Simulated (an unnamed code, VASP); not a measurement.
**Two plane-wave programs on CO**

```
C O
1.0
     5.44210    0.00000    0.00000
    -1.81403    5.13086    0.00000
     0.00000    0.00000   27.57519
C O
1 1
Direct
  0.25000 0.75000 0.62170
  0.25000 0.75000 0.66525
```

Alike in both runs: task single point; functional PBE; k mesh 5 × 5 × 1; occupations gaussian, width 0.1 eV; no spin polarisation.

|  | VASP | unnamed code |
| --- | --- | --- |
| version | VASP 6.6.1 | unnamed code |
| potentials or method | VASP PAW PBE potentials, release 64 (C, O) | scalar-relativistic, plane waves, PAW |
| plane-wave cutoff (eV) | 520 | 420 |
| valence electrons in the cell | 10 | 10 |

```tsv
	VASP	unnamed code	unnamed code less VASP
gap on the k mesh at the Fermi level (eV)	6.40	6.40	+0.007
rms of the force components (eV/Å)	3.088	3.430	+0.3419
```

Atom by atom the forces differ by 0.342 eV/Å (rms over components).

Time and hardware:

|  | VASP | unnamed code |
| --- | --- | --- |
| wall time | not given | 1.6 s |
| run on | 1 core | 4 threads |
| processor | Intel Xeon 8481C | Intel Xeon 6975P-C (Granite Rapids) |
| launch command | `mpirun -np 1 vasp_std > vasp.out` | `dft run input.yaml --threads 4 --pin off --max-ram 8847MiB --backend cpu --events-out ev --progress --plain --runs-dir out` |

Each time is that of a single run on a host shared with other jobs, which can slow it. A time includes anything else that the run computed. The unnamed code was a development build.
